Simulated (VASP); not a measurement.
**C: elastic constants with LDA**

The system is C.

```
CELL_PARAMETERS angstrom
2.44494 0.00000 0.00000
-1.22247 2.11738 0.00000
0.00000 0.00000 6.64562
ATOMIC_POSITIONS crystal
C 0.00000 0.00000 0.00250
C 0.00000 0.00000 0.50250
C 0.33333 0.66667 0.00250
C 0.66667 0.33333 0.50250
```

| Item | Value |
| --- | --- |
| Program | VASP 6.6.1 |
| Task | elastic constants |
| Functional | LDA |
| Potentials or basis | VASP PAW LDA potentials, release 64 (C) |
| Cutoff | 600 eV |
| k mesh | 18 × 18 × 6 |
| Occupations | fermi-dirac, width 0.15 eV |
| Spin | no spin polarisation |
| Dipole correction | no |
| Ions in elastic constants | relaxed |
| Further INCAR settings | ALGO = Normal; EDIFF = 1e-08; NBANDS = 16; IBRION = 6; POTIM = 0.015; NSW = 1; ISIF = 3 |

```json
{"Voigt bulk modulus": "291 GPa", "Highest phonon frequency at Γ": "1603 cm⁻¹"}
```

Phonon frequencies in cm⁻¹ (negative: imaginary):
```
              q point                                  frequencies
(0.000, 0.000, 0.000)  0 0 0 43 43 113 882 888 1598 1598 1603 1603
```

Elastic tensor in Voigt notation (GPa, in the Cartesian axes of the cell as first typed):
```
1094  211   -4    0    0    0
 211 1094   -4    0    0    0
  -4   -4   28    0    0    0
   0    0    0    3    0    0
   0    0    0    0    3    0
   0    0    0    0    0  441
```

Clamped-ion elastic tensor (GPa):
```
1123  182   -4    0    0    0
 182 1123   -4    0    0    0
  -4   -4   28    0    0    0
   0    0    0    3    0    0
   0    0    0    0    3    0
   0    0    0    0    0  471
```

On the elastic constants: the pressures along x, y and z are 0.69, 0.69 and −0.40 GPa, from the first "in kB" line of OUTCAR. With IBRION = 6, VASP's tables follow a convention in which the nine constants of the upper-left block (C11, C12, …, C33) lack the cell's pressure, while stability, moduli and sound speeds follow from the slopes of stress against strain, which include it. So each of those nine had the mean of the pressures along its two axes added, and the others, such as C44, are unchanged. For a stress that isn't hydrostatic this is approximate, and the constants may still be off by about 1.1 GPa. That makes C11 1094 GPa in place of 1093.

Run time: 60 min on 1 thread of Oxide Virtual Turin-like Processor, on a shared host, peak memory 0.61 GiB.
